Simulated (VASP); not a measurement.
Write the native input for VASP 6.6.1 that does the following.

```
Task                   : single point
Functional             : PBE
Potentials or basis    : VASP PAW PBE potentials, release 64 (Zr_sv, Si)
Cutoff                 : 500 eV
k mesh                 : 9 × 9 × 5
Occupations            : gaussian, width 0.1 eV
Spin                   : no spin polarisation
Dipole correction      : no
Further INCAR settings : ALGO = Normal; EDIFF = 1e-06; NBANDS = 29; ISYM = 0
```

The structure of ZrSi2 lies in POSCAR:

```
ZrSi2
1.0
    3.8679403874      0.0000000000      0.0000000000
    0.0000000000      3.8679403607      0.0004546689
    0.0000000000     -1.9331483226      7.1327544707
Zr Si
2 4
Direct
    0.2500000000      0.1033852016      0.2068005119
    0.7500000000      0.8966147984      0.7931994881
    0.7500000000      0.5552341331      0.1105340131
    0.2500000000      0.4447658669      0.8894659869
    0.2500000000      0.7497604636      0.5000178388
    0.7500000000      0.2502395364      0.4999821612
```

One way to write it, as run:

INCAR

```
SYSTEM = ZrSi2
  ALGO = Normal
  EDIFF = 1E-6
  ENCUT = 500
  GGA = PE
  GGA_COMPAT = .FALSE.
  ISIF = 2
  ISMEAR = 0
  ISYM = 0
  LASPH = .TRUE.
  LCHARG = .TRUE.
  LELF = .TRUE.
  LREAL = .FALSE.
  LVHAR = .TRUE.
  LWAVE = .FALSE.
  NBANDS = 29
  NELM = 120
  PREC = Accurate
  SIGMA = 0.1
```

KPOINTS

```
k-points
0
G
  9 9 5
  0 0 0
```

Potentials or basis: VASP PAW PBE potentials, release 64 (Zr_sv, Si).

The run is started by

```sh
$ cat potpaw_PBE.64/Zr_sv/POTCAR potpaw_PBE.64/Si/POTCAR > POTCAR
$ mpirun -np 1 vasp_std > vasp.out
```

Results of the run:

```json
{"Pressure": "-7.3 GPa", "Largest force": "0.007 eV/Å", "Band gap on the k mesh": "zero (bands 20 and 21 overlap by 0.60 eV)"}
```

Caveat: the stress differs along the axes, from -12 to 0 GPa.

Wall time 9.8 min on 1 thread of Oxide Virtual Turin-like Processor, on a shared host, peak memory 0.51 GiB.
